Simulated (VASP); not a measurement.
# BN (P6_3mc) in VASP: further runs

The runs below take BN through single point, with PBE.

All numbers are computed with VASP 6.6.1; they aren't measurements. Logs are shortened: lines on timing, memory, paths and dates and some standing lists are left out, and cuts for length are marked.

## Step 1: The cell of the first run

The structure is hexagonal, space group P6_3mc (No. 186). Conventional cell: a = 2.555 Å, b = 2.555 Å, c = 4.225 Å, α = 90.00°, β = 90.00°, γ = 120.00°. B (site symmetry 3m) has 4 N at 1.48 to 1.98 Å within 2.0 Å. Within 2.0 Å of N (site symmetry 3m) lie 4 B at 1.48 to 1.98 Å.

## Step 2: Single point, PBE (atoms moved along the polar distortion)

INCAR

```
PREC = Accurate
ENCUT = 600
EDIFF = 1E-6
ISMEAR = 0
SIGMA = 0.01
LREAL = False
LASPH = True
NELM = 120
ALGO = Normal
ISIF = 2
LWAVE = False
LCHARG = True
GGA = PE
LELF = True
LVHAR = True
NBANDS = 16
GGA_COMPAT = False
```

KPOINTS

```
Automatic mesh
0
Gamma
  12 12 6
```

POSCAR

```
BN
1.0
    2.5545151803      0.0000000000      0.0000000000
   -1.2772575901      2.2122750405      0.0000000000
    0.0000000000      0.0000000000      4.2245491859
B N
2 2
Direct
    0.3333333333      0.6666666667     -0.0473275792
    0.6666666667      0.3333333333      0.4526724208
    0.3333333333      0.6666666667      0.4213275792
    0.6666666667      0.3333333333      0.9213275792
```

Potentials or basis: VASP PAW PBE potentials, release 64 (B, N).

Launch:

```console
$ cat potpaw_PBE.64/B/POTCAR potpaw_PBE.64/N/POTCAR > POTCAR
$ mpirun -np 1 vasp_std > vasp.out
```

OUTCAR:

```text
PREC = Accurate
   ENCUT = 600
   EDIFF = 1E-6
   ISMEAR = 0
   LREAL = False
   LASPH = True
   NELM = 120
   ISIF = 2
   GGA = PE

 ion  position               nearest neighbor table
   1  0.333  0.667  0.953-   4 1.48   4 1.48   4 1.48
   2  0.667  0.333  0.453-   3 1.48   3 1.48   3 1.48
   3  0.333  0.667  0.421-   2 1.48   2 1.48   2 1.48
   4  0.667  0.333  0.921-   1 1.48   1 1.48   1 1.48

  LATTYP: Found a hexagonal cell.
 ALAT       =     2.5545151803
 C/A-ratio  =     1.6537577144

  Lattice vectors:

 A1 = (   2.5545151803,   0.0000000000,   0.0000000000)
 A2 = (  -1.2772575901,   2.2122750405,   0.0000000000)
 A3 = (   0.0000000000,   0.0000000000,   4.2245491859)

Analysis of symmetry for initial positions (statically):
=====================================================================
 Subroutine PRICEL returns:
 Original cell was already a primitive cell.

 Routine SETGRP: Setting up the symmetry group for a
 hexagonal supercell.

 Subroutine GETGRP returns: Found 12 space group operations
 (whereof  6 operations were pure point group operations)
 out of a pool of 24 trial point group operations.

The static configuration has the point symmetry C_3v.
 The point group associated with its full space group is C_6v.

Analysis of symmetry for dynamics (positions and initial velocities):
=====================================================================
 Subroutine PRICEL returns:
 Original cell was already a primitive cell.

 Routine SETGRP: Setting up the symmetry group for a
 hexagonal supercell.

 Subroutine GETGRP returns: Found 12 space group operations
 (whereof  6 operations were pure point group operations)
 out of a pool of 24 trial point group operations.

The dynamic configuration has the point symmetry C_3v.
 The point group associated with its full space group is C_6v.

 Subroutine INISYM returns: Found 12 space group operations
 (whereof  6 operations are pure point group operations),
 and found     1 'primitive' translations

----------------------------------------------------------------------------------------

                                     Primitive cell

  volume of cell :      23.8742

  direct lattice vectors                    reciprocal lattice vectors
     2.554515180  0.000000000  0.000000000     0.391463714  0.226011681  0.000000000
    -1.277257590  2.212275040  0.000000000     0.000000000  0.452023361  0.000000000
     0.000000000  0.000000000  4.224549186     0.000000000  0.000000000  0.236711648

  length of vectors
     2.554515180  2.554515180  4.224549186     0.452023361  0.452023361  0.236711648

  position of ions in fractional coordinates (direct lattice)
     0.333333333  0.666666667  0.952672421
     0.666666667  0.333333333  0.452672421
     0.333333333  0.666666667  0.421327579
     0.666666667  0.333333333  0.921327579

  ion indices of the primitive-cell ions
   primitive index   ion index
                 1           1
                 2           2
                 3           3
                 4           4

----------------------------------------------------------------------------------------

 KPOINTS: Automatic mesh

Automatic generation of k-mesh.
 Grid dimensions read from file:
 generate k-points for:   12   12    6

 Generating k-lattice:

  Cartesian coordinates                     Fractional coordinates (reciprocal lattice)
     0.032621976  0.018834307  0.000000000     0.083333333  0.000000000  0.000000000
     0.000000000  0.037668613  0.000000000     0.000000000  0.083333333  0.000000000
     0.000000000  0.000000000  0.039451941     0.000000000  0.000000000  0.166666667

  Length of vectors
     0.037668613  0.037668613  0.039451941

  Shift w.r.t. Gamma in fractional coordinates (k-lattice)
     0.000000000  0.000000000  0.000000000

 Subroutine IBZKPT returns following result:
 ===========================================

 Found     76 irreducible k-points:

 Following reciprocal coordinates:
            Coordinates               Weight
  0.000000  0.000000  0.000000      1.000000
  0.083333 -0.000000  0.000000      6.000000
  0.166667  0.000000  0.000000      6.000000
  0.250000  0.000000  0.000000      6.000000
  0.333333  0.000000  0.000000      6.000000
  0.416667  0.000000  0.000000      6.000000
[... 16 lines left out ...]
  0.250000  0.000000  0.166667     12.000000
  0.333333  0.000000  0.166667     12.000000
 [... further k-points ...]
   k-points           NKPTS =     76   k-points in BZ     NKDIM =     76   number of bands    NBANDS=     16
   number of dos      NEDOS =    301   number of ions     NIONS =      4
   total plane-waves  NPLWV =  14400
   dimension x,y,z NGX =    20 NGY =   20 NGZ =   36
   dimension x,y,z NGXF=    40 NGYF=   40 NGZF=   72
   ions per type =               2   2
   NGX,Y,Z   is equivalent  to a cutoff of  13.02, 13.02, 14.17 a.u.
   NGXF,Y,Z  is equivalent  to a cutoff of  26.03, 26.03, 28.33 a.u.
 SYSTEM =  unknown system
   PREC   = accura    normal or accurate (medium, high low for compatibility)
   ISTART =      0    job   : 0-new  1-cont  2-samecut
   ICHARG =      2    charge: 1-file 2-atom 10-const
   ISPIN  =      1    spin polarized calculation?
   LNONCOLLINEAR =      F non collinear calculations
   LSORBIT =      F    spin-orbit coupling
   LASPH  =      T    aspherical Exc in radial PAW
   ENCUT  =  600.0 eV  44.10 Ry    6.64 a.u.   5.10  5.10  8.44*2*pi/ulx,y,z
   NELM   =    120;   NELMIN=  2; NELMDL= -5     # of ELM steps
   EDIFF  = 0.1E-05   stopping-criterion for ELM
   LREAL  =      F    real-space projection
   EDIFFG = 0.1E-04   stopping-criterion for IOM
   NSW    =      0    number of steps for IOM
   IBRION =     -1    ionic relax: 0-MD 1-quasi-New 2-CG
   NFREE  =      0    steps in history (QN), initial steepest desc. (CG)
   ISIF   =      2    stress and relaxation
   ISYM   =      2    0-nonsym 1-usesym 2-fastsym
   POTIM  = 0.5000    time-step for ionic-motion
   TEBEG  =    0.0;   TEEND  =   0.0 temperature during run
   PSTRESS=    0.0 pullay stress
   NELECT =      16.0000    total number of electrons
   NUPDOWN=      -1.0000    fix difference up-down
   EMIN   =  10.00;   EMAX   =-10.00  energy-range for DOS
   EFERMI =   0.00;   METHOD = LEGACY
   ISMEAR =     0;   SIGMA  =   0.01  broadening in eV -4-tet -1-fermi 0-gaus
   EFERMI_NEDOS =   21; number of points for ismear=-14 and -15
   IALGO  =     38    algorithm
   IMIX   =      4    mixing-type and parameters
     AMIX     =   0.40;   BMIX     =  1.00
     AMIX_MAG =   1.60;   BMIX_MAG =  1.00
  volume/ion in A,a.u.               =       5.97        40.28
  Fermi-wavevector in a.u.,A,eV,Ry     =   1.432646  2.707308 27.925604  2.052474
  Thomas-Fermi vector in A             =   2.552251
   LORBIT       =      0    0 simple, 1 ext, 2 COOP (PROOUT), +10 PAW based schemes
   GGA     = PE    functional components
   LHFCALC =     F    Hartree Fock is set to
   AEXX    =    0.0000 exact exchange contribution
   IVDW    =     0    specifies the selected vdW correction
   LEPSILON=     F    determine dielectric tensor
   LRPA    =     F    only Hartree local field effects (RPA)
 non-spin polarized calculation
 Gauss-broadening in eV      SIGMA  =   0.01
  energy-cutoff  :      600.00
  volume of cell :       23.87
 maximum number of plane-waves:       807
   NGX = 11   NGY = 11   NGZ = 17

 number of electron      16.0000001 magnetization

 Free energy of the ion-electron system (eV)
  ---------------------------------------------------
  ext. energy  EPLUGINS =         0.00000000
  ---------------------------------------------------
  free energy    TOTEN  =       -33.27964176 eV

  energy without entropy =      -33.27964176  energy(sigma->0) =      -33.27964176

 E-fermi :   8.7801     XC(G=0): -12.7349

 val. band max:        8.7102031897   @ k =   0.0833  -0.0000   0.0000
 cond. band min:      12.1113606614   @ k =   0.5000   0.0000   0.3333
 fundamental gap:      3.4011574717
 Fermi energy:         8.7800504112

 k-point     1 :       0.0000    0.0000    0.0000
  band No.  band energies     occupation
      1     -12.9257      2.00000
      2      -8.8064      2.00000
      3      -2.7330      2.00000
      4       4.4720      2.00000
      5       4.4720      2.00000
      6       5.9243      2.00000
[... 8 lines left out ...]
     15      18.6333      0.00000
     16      22.1221      0.00000

 k-point     2 :       0.0833   -0.0000    0.0000
  band No.  band energies     occupation
      1     -12.7807      2.00000
      2      -8.7046      2.00000
      3      -2.5588      2.00000
      4       3.8515      2.00000
      5       4.1890      2.00000
      6       5.4308      2.00000
[... 8 lines left out ...]
     15      19.1642      0.00000
     16      21.8633      0.00000

 k-point     3 :       0.1667    0.0000    0.0000
  band No.  band energies     occupation
      1     -12.3503      2.00000
      2      -8.4140      2.00000
      3      -2.0416      2.00000
      4       2.3339      2.00000
      5       3.5185      2.00000
      6       4.1744      2.00000
[... 8 lines left out ...]
     15      20.5982      0.00000
     16      21.1427      0.00000

 k-point     4 :       0.2500    0.0000    0.0000
  band No.  band energies     occupation
      1     -11.6516      2.00000
      2      -7.9920      2.00000
      3      -1.2039      2.00000
      4       0.5081      2.00000
      5       2.5628      2.00000
      6       2.7623      2.00000
[... 8 lines left out ...]
     15      21.2859      0.00000
     16      22.5902      0.00000
[... 324 lines left out ...]
 k-point    22 :       0.1667    0.0000    0.1667
  band No.  band energies     occupation
      1     -12.1859      2.00000
      2      -8.9088      2.00000
      3      -1.2583      2.00000
      4       2.4723      2.00000
      5       3.6171      2.00000
      6       3.9662      2.00000
[... 8 lines left out ...]
     15      20.4005      0.00000
     16      21.2788      0.00000

 k-point    23 :       0.2500    0.0000    0.1667
  band No.  band energies     occupation
      1     -11.4930      2.00000
      2      -8.4237      2.00000
      3      -0.6771      2.00000
      4       0.8455      2.00000
      5       2.3037      2.00000
      6       2.8668      2.00000
[... 8 lines left out ...]
     15      21.7447      0.00000
     16      22.4027      0.00000

 k-point    24 :       0.3333    0.0000    0.1667
  band No.  band energies     occupation
      1     -10.5777      2.00000
      2      -7.9141      2.00000
      3      -1.3674      2.00000
      4       0.5841      2.00000
      5       0.9169      2.00000
      6       2.2324      2.00000
[... 8 lines left out ...]
     15      22.8614      0.00000
     16      24.5395      0.00000

 [... further k-points ...]

------------------------ aborting loop because EDIFF is reached ----------------------------------------

  FORCE on cell =-STRESS in cart. coord.  units (eV):
  Direction    XX          YY          ZZ          XY          YZ          ZX
  --------------------------------------------------------------------------------------
  -------------------------------------------------------------------------------------
  Total        0.5856843      0.5856843      8.9986228      0.0000000      0.0000000      0.0000000
  in kB       39.3048561     39.3048561    603.8911292      0.0000000      0.0000000      0.0000000
  external PRESSURE =     227.5002805 kB  Pullay stress =       0.0000000 kB

 VOLUME and BASIS-vectors are now :
 -----------------------------------------------------------------------------
  energy-cutoff  :      600.00
  volume of cell :       23.87
      direct lattice vectors                 reciprocal lattice vectors
     2.554515180  0.000000000  0.000000000     0.391463714  0.226011681  0.000000000
    -1.277257590  2.212275040  0.000000000     0.000000000  0.452023361  0.000000000
     0.000000000  0.000000000  4.224549186     0.000000000  0.000000000  0.236711648

 POSITION                                       TOTAL-FORCE (eV/Angst)
 -----------------------------------------------------------------------------------
     -0.00000      1.47485      4.02461         0.000000     -0.000000      1.701534
      1.27726      0.73743      1.91234        -0.000000      0.000000      1.701534
     -0.00000      1.47485      1.77992        -0.000000     -0.000000     -1.701534
      1.27726      0.73743      3.89219        -0.000000     -0.000000     -1.701534
 -----------------------------------------------------------------------------------
    total drift:                                0.000000      0.000000     -0.000392

  FREE ENERGIE OF THE ION-ELECTRON SYSTEM (eV)
  ---------------------------------------------------
  free  energy   TOTEN  =       -33.2796417638 eV

  energy  without entropy=      -33.2796417638  energy(sigma->0) =      -33.27964176
```

It took 49 s on 1 thread of Intel Xeon 8481C, shared host; peak memory 0.15 GiB.

Results:

- Free energy: -33.2796 eV
- Pressure: 22.8 GPa
- Largest force: 1.702 eV/Å
- Band gap on the k mesh: 3.40 eV (least direct gap 5.48 eV)

Forces on the atoms (eV/Å):
```
B    0.000  0.000  1.702
B    0.000  0.000  1.702
N    0.000  0.000 -1.702
N    0.000  0.000 -1.702
```

Stress tensor (GPa, compression positive):
```
 3.93  0.00  0.00
 0.00  3.93  0.00
 0.00  0.00 60.39
```

Levels at points of the mesh, in eV from the valence-band top:
```tsv
k point	band 6	band 7	band 8	band 9	band 10	band 11
(0.00, 0.00, 0.00)	-2.79	-2.79	-0.02	7.63	7.63	7.85
(0.50, 0.00, 0.00)	-6.88	-5.20	-3.41	5.27	5.68	9.20
(0.00, 0.00, 0.50)	-3.55	-3.55	-3.55	8.15	8.15	8.58
(0.50, 0.00, 0.50)	-6.26	-2.73	-2.73	3.68	3.68	7.34
```

Caveat: the cell differs from its parent crystal (atoms moved along the polar distortion); the stress differs along the axes, from 4 to 60 GPa; forces of over 1 eV/Å act on the atoms, so gaps and moduli don't describe the material at rest.

## Step 3: Single point, PBE (atoms moved along the polar distortion)

INCAR

```
SYSTEM = BN
ALGO = Normal
EDIFF = 1E-6
ENCUT = 600
GGA = PE
GGA_COMPAT = .False.
ISIF = 2
ISMEAR = 0
LASPH = .True.
LCHARG = .False.
LREAL = .False.
LWAVE = .False.
NBANDS = 16
NELM = 120
PREC = Accurate
SIGMA = 0.01
```

KPOINTS

```
k-points
0
Gamma
  12 12 6
  0 0 0
```

POSCAR

```
BN
1.0
    2.5545151803      0.0000000000      0.0000000000
   -1.2772575901      2.2122750405      0.0000000000
    0.0000000000      0.0000000000      4.2245491859
B N
2 2
Direct
    0.3333333333      0.6666666667     -0.0285206743
    0.6666666667      0.3333333333      0.4714793257
    0.3333333333      0.6666666667      0.4025206743
    0.6666666667      0.3333333333      0.9025206743
```

Potentials or basis: VASP PAW PBE potentials, release 64 (B, N).

Launch:

```console
$ cat potpaw_PBE.64/B/POTCAR potpaw_PBE.64/N/POTCAR > POTCAR
$ mpirun -np 1 vasp_std > vasp.out
```

Wall time 24 s (1 thread of Intel Xeon 8481C, shared host); peak memory 0.15 GiB.

The run converged. Its results:

```
Free energy            : -34.0028 eV
Pressure               : 12.5 GPa
Largest force          : 2.584 eV/Å
Band gap on the k mesh : 4.31 eV (least direct gap 6.64 eV)
```

Forces on the atoms (eV/Å):
```
B    0.000  0.000  2.584
B    0.000  0.000  2.584
N    0.000  0.000 -2.584
N    0.000  0.000 -2.584
```

Stress tensor (GPa, compression positive):
```
 4.36  0.00  0.00
 0.00  4.36  0.00
 0.00  0.00 28.73
```

Levels at points of the mesh, in eV from the valence-band top:
| k point | band 6 | band 7 | band 8 | band 9 | band 10 | band 11 |
| --- | --- | --- | --- | --- | --- | --- |
| (0.00, 0.00, 0.00) | -2.32 | -2.32 | 0.00 | 6.68 | 7.54 | 7.54 |
| (0.50, 0.00, 0.00) | -6.82 | -4.66 | -4.03 | 5.32 | 6.35 | 9.48 |
| (0.00, 0.00, 0.50) | -3.18 | -3.18 | -3.18 | 8.03 | 8.03 | 8.63 |
| (0.50, 0.00, 0.50) | -5.85 | -3.41 | -3.41 | 4.48 | 4.48 | 7.67 |

Caveat: the cell differs from its parent crystal (atoms moved along the polar distortion); the stress differs along the axes, from 4 to 29 GPa; forces of over 1 eV/Å act on the atoms, so gaps and moduli don't describe the material at rest. A k mesh can miss the band edges.

## Step 4: Single point, PBE (atoms moved along the polar distortion)

INCAR

```
PREC = Accurate
ENCUT = 600
EDIFF = 1E-6
ISMEAR = 0
SIGMA = 0.01
LREAL = False
LASPH = True
NELM = 120
ALGO = Normal
ISIF = 2
LWAVE = False
LCHARG = False
GGA = PE
NBANDS = 16
GGA_COMPAT = False
```

KPOINTS

```
regular mesh
0
Gamma
  12 12 6
```

POSCAR

```
BN
1.0
    2.5545151803      0.0000000000      0.0000000000
   -1.2772575901      2.2122750405      0.0000000000
    0.0000000000      0.0000000000      4.2245491859
B N
2 2
Direct
    0.3333333333      0.6666666667     -0.0003103169
    0.6666666667      0.3333333333      0.4996896831
    0.3333333333      0.6666666667      0.3743103169
    0.6666666667      0.3333333333      0.8743103169
```

Launch:

```console
$ cat potpaw_PBE.64/B/POTCAR potpaw_PBE.64/N/POTCAR > POTCAR
$ mpirun -np 1 vasp_std > vasp.out
```

Run time: 22 s. Hardware: 1 thread of Intel Xeon (Emerald Rapids), shared host; peak memory 0.15 GiB.

It converged, with:

| Property | Result |
| --- | --- |
| Free energy | -34.8399 eV |
| Pressure | 0.0 GPa |
| Band gap on the k mesh | 5.21 eV (least direct gap 8.24 eV) |

Levels at points of the mesh, in eV from the valence-band top:
```
           k point  band 6  band 7  band 8  band 9  band 10  band 11
(0.00, 0.00, 0.00)   -0.26    0.00    0.00    8.33     8.33     8.55
(0.50, 0.00, 0.00)   -4.93   -4.36   -2.09    6.68     7.94    10.56
(0.00, 0.00, 0.50)   -1.16   -1.16   -1.16    9.40     9.40     9.88
(0.50, 0.00, 0.50)   -3.73   -3.53   -3.53    6.56     6.56     9.97
```

Caveat: the cell differs from its parent crystal (atoms moved along the polar distortion).

## Step 5: Overview

| cell | gap on the mesh (eV) | pressure (GPa) | largest force (eV/Å) |
| --- | --- | --- | --- |
| as given, atomic positions A | 3.40 | 22.8 | 1.70 |
| as given, atomic positions B | 4.31 | 12.5 | 2.58 |
| as given, atomic positions C | 5.21 | 0.0 | - |

Alike in all rows: task single point; level PBE; potentials or basis VASP PAW PBE potentials, release 64 (B, N); no spin polarisation; k mesh 12 × 12 × 6; cutoff (eV) 600; smearing gaussian 0.01 eV.

Caveats: forces of over 1 eV/Å act on the atoms, so gaps and moduli don't describe the material at rest (at least some runs); the stress differs along the axes, from 4 to 60 GPa (at least some runs); the stress differs along the axes, from 4 to 29 GPa (at least some runs).

Absolute energies hang on the potentials; compare differences alone.
